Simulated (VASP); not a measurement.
Input of a VASP 6.6.1 run:

Contents of INCAR:

```
SYSTEM = MgSe
PREC = Accurate
ENCUT = 600
EDIFF = 1E-6
ISMEAR = 0
SIGMA = 0.01
LREAL = .False.
LASPH = .True.
NELM = 120
ALGO = Normal
ISIF = 2
LWAVE = .False.
LCHARG = .False.
GGA = PS
NBANDS = 11
GGA_COMPAT = .False.
```

The input KPOINTS:

```
regular mesh
0
Gamma
  4 4 4
  0 0 0
```

Contents of POSCAR:

```
MgSe
1.0
    0.0000000000      2.9388459886      2.9388459886
    2.9388459886      0.0000000000      2.9388459886
    2.9388459886      2.9388459886      0.0000000000
Mg Se
1 1
Direct
    0.0000000000      0.0000000000      0.0000000000
    0.2500000000      0.2500000000      0.2500000000
```

Potentials or basis: VASP PAW PBE potentials, release 64 (Mg, Se).

Launch:

```sh
$ cat potpaw_PBE.64/Mg/POTCAR potpaw_PBE.64/Se/POTCAR > POTCAR
$ mpirun -np 1 vasp_std > vasp.out
```

(1) Predict the band gap on the k mesh.

(2) Estimate the pressure.

Results:

(1) 2.64 eV.

(2) 1.7 GPa.

Caveat: the k points lie up to 0.46 Å⁻¹ apart; the PAW data sets were made with another functional, which shifts forces and pressure a little.

The PBEsol single point behind this (2 atoms in its input) took 7 s on one MPI rank of Intel Xeon Platinum 8488C (Sapphire Rapids). The host was shared with other jobs, which can slow a run.
